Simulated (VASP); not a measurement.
The system is SiS3.

```
Si S
1.0
     3.08158    1.77915    5.18595
    -3.08158    1.77915    5.18595
     0.00000   -3.55831    5.18595
Si S
2 6
Direct
  0.50000 0.50000 0.50000
  0.00000 0.00000 0.00000
  0.17750 0.32250 0.75000
  0.75000 0.17750 0.32250
  0.32250 0.75000 0.17750
  0.82250 0.67750 0.25000
  0.25000 0.82250 0.67750
  0.67750 0.25000 0.82250
```

```yaml
Program: VASP 6.6.1
Task: relaxation of cell and atoms
Functional: PBE
Potentials_or_basis: VASP PAW PBE potentials, release 64 (Si, S)
Cutoff: 500 eV
k_mesh: 3 × 3 × 3
Occupations: gaussian, width 0.1 eV
Spin: no spin polarisation
```

At the start: pressure 1.3 GPa; volume 21.32 Å³/atom.

Problem. How do energy, volume and symmetry change on relaxing?

Solution. Over 32 steps the energy falls by 236.7 meV/atom and the volume is 17.34 Å³/atom (-18.7 %); space group R-3c (No. 167, to 0.05 Å).

Step by step:
```tsv
step	energy change (eV)	largest force (eV/Å)	pressure (GPa)	volume (Å³)
1	0.0000	0.4601	1.30	170.60
2	-0.0669	0.3655	-0.75	174.92
3	-0.0767	0.3127	-1.75	177.28
4	-0.1300	0.3064	-1.93	176.87
5	-0.3132	0.2735	-2.55	175.62
6	-0.6500	0.1587	-3.89	172.88
7	-0.9787	0.0639	-6.58	166.50
8	-1.0190	0.0795	-6.43	164.99
9	-1.1061	0.1446	-5.92	160.48
10	-1.0976	0.3145	-4.46	151.61
11	-1.1352	0.2173	-5.33	156.44
12	-1.2207	0.1561	-4.59	154.71
13	-1.4091	0.0445	-2.05	149.58
14	-1.4244	0.5276	4.67	139.55
15	-1.4833	0.2778	1.09	144.40
16	-1.5141	0.2841	0.90	144.64
17	-1.5907	0.3052	0.35	145.30
18	-1.6807	0.3547	-0.62	146.45
19	-1.6591	0.3195	-2.19	147.96
20	-1.6997	0.3737	-1.34	147.22
21	-1.7605	0.3688	-0.60	144.48
22	-1.8115	0.2968	1.13	139.10
23	-1.8556	0.0350	-1.03	140.77
24	-1.8556	0.0314	-1.07	140.80
25	-1.8750	0.0215	0.09	138.07
26	-1.8753	0.0294	0.25	137.71
27	-1.8808	0.0713	-0.06	138.08
28	-1.8830	0.1090	-0.36	138.44
29	-1.8864	0.0991	-0.07	138.04
30	-1.8873	0.0874	0.19	137.70
31	-1.8898	0.0685	0.14	137.94
32	-1.8933	0.0086	0.04	138.69
```

Final structure:
```xyz
8
Lattice="2.9449 1.7002 4.6164 -2.9449 1.7002 4.6164 0.0000 -3.4005 4.6164" Properties=species:S:1:pos:R:3 pbc="T T T"
Si    0.0000    0.0000    6.9246
Si    0.0000    0.0000    0.0000
S    -1.0537   -1.7002    5.7705
S     1.9993   -0.0624    5.7705
S    -0.9456    1.7626    5.7705
S     1.0537    1.7002    8.0787
S    -1.9993    0.0624    8.0787
S     0.9456   -1.7626    8.0787
```

Caveat: the k points lie up to 0.44 Å⁻¹ apart in the final cell; the volume moved by over 15 % at a fixed basis, so the end points are rough.

Cost: the PBE cell relaxation behind this (8 atoms in its input) took 8.9 min of wall time on one MPI rank of Intel Xeon 6975P-C (Granite Rapids). Launch command: `mpirun -np 1 vasp_std > vasp.out`. The host was shared, so the time is rough.
